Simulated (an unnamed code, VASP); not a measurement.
Two plane-wave programs on Mg2S

```xyz
6
Lattice="3.6213 0.0000 0.0000 -1.8107 3.1362 0.0000 0.0000 0.0000 11.1049" Properties=species:S:1:pos:R:3 pbc="T T T"
Mg    0.0000    0.0000    0.0000
Mg    1.8107    1.0454    3.0615
Mg    0.0000    2.0908    8.0434
Mg    0.0000    0.0000    5.5524
S     1.8107    1.0454    9.5744
S     0.0000    2.0908    1.5304
```

Alike in both runs: task single point; functional r2SCAN; k mesh 12 × 12 × 4; occupations gaussian, width 0.1 eV; no spin polarisation.

|  | VASP | unnamed code |
| --- | --- | --- |
| version | VASP 6.6.1 | unnamed code |
| potentials or method | VASP PAW PBE potentials, release 64 (Mg, S) | scalar-relativistic, plane waves, PAW |
| plane-wave cutoff (eV) | 520 | 500 |
| valence electrons in the cell | 20 | 52 |

```csv
,VASP,unnamed code,unnamed code less VASP
gap on the k mesh at the Fermi level (eV),none,none,-
pressure (GPa),-1.2,-0.9,+0.32
"traceless stress, the component that is largest in VASP (GPa)",0.21,0.25,+0.042
rms of the force components (eV/Å),0.044,0.039,-0.0043
```

VASP's potentials were made for PBE, not for r2SCAN. Atom by atom the forces differ by 0.004 eV/Å (rms over components). A gap of «none» marks a metal or a gap that the smearing closes. With one functional, cell and mesh, what is left measures potentials, basis and numerics. VASP's potentials hold 20 valence electrons a cell and the unnamed code's 52, so a difference there can come from the potentials and not from the codes.

Cost of the runs:

- unnamed code: 88 s of wall time on 1 thread of an Intel Xeon 6975P-C (Granite Rapids), started by `dft run input.yaml --threads 1 --pin off --max-ram 2560MiB --backend cpu --events-out ev --progress --plain --runs-dir out`.

Each run was timed once on a host shared with other jobs, which can slow it. A run may also have computed things that aren't shown. The unnamed code was a development build.
